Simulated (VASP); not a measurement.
A run of VASP 6.6.1 is set up as follows.

INCAR

```
SYSTEM = ZnSe
ALGO = Normal ; EDIFF = 1E-8
ENCUT = 600 ; GGA = PS
IBRION = 6 ; ISIF = 3
ISMEAR = 0 ; LASPH = .TRUE.
LCHARG = .TRUE. ; LREAL = .FALSE.
LWAVE = .FALSE. ; NBANDS = 16
NELM = 60 ; NFREE = 2
NSW = 1 ; POTIM = 0.015
PREC = Accurate ; SIGMA = 0.01
```

The input KPOINTS:

```
k-points
0
G
  8 8 8
  0 0 0
```

POSCAR

```
ZnSe
1.0
    0.0000000000      2.7662892421      2.7662892421
    2.7662892421      0.0000000000      2.7662892421
    2.7662892421      2.7662892421      0.0000000000
Zn Se
1 1
Direct
    0.0000000000      0.0000000000      0.0000000000
    0.7500000000      0.7500000000      0.7500000000
```

Potentials or basis: VASP PAW PBE potentials, release 64 (Zn, Se).

Run with:

```bash
$ cat potpaw_PBE.64/Zn/POTCAR potpaw_PBE.64/Se/POTCAR > POTCAR
$ mpirun -np 1 vasp_std > vasp.out
```

Estimate the elastic constants C11, C12, C44.

107, 73, 40 GPa.

Predict the Voigt bulk modulus.

84 GPa.

Estimate the highest phonon frequency at Γ, LO-TO splitting left out.

231 cm⁻¹.

Phonon frequencies in cm⁻¹ (negative: imaginary):
```
              q point        frequencies
(0.000, 0.000, 0.000)  0 0 0 231 231 231
```

On the elastic constants: the cell is under a pressure of 4.3 GPa, the mean of the first three numbers on OUTCAR's first "in kB" line. With IBRION = 6, VASP's tables follow a convention in which the nine constants of the upper-left block (C11, C12, …, C33) lack the cell's pressure, while stability, moduli and sound speeds follow from the slopes of stress against strain, which include it. So 4.3 GPa was added to those nine, and the others, such as C44, are unchanged. That makes C11 107 GPa in place of 102, and the Voigt bulk modulus 84 GPa in place of 80.

Caveat: the cell is under stress, which shifts elastic constants; the PAW data sets were made with another functional, which shifts forces and pressure a little.

Cost: the PBEsol elastic-constant run behind this (2 atoms in its input) took 24 min on one MPI rank of AMD EPYC 7R13. The host was shared with other jobs.
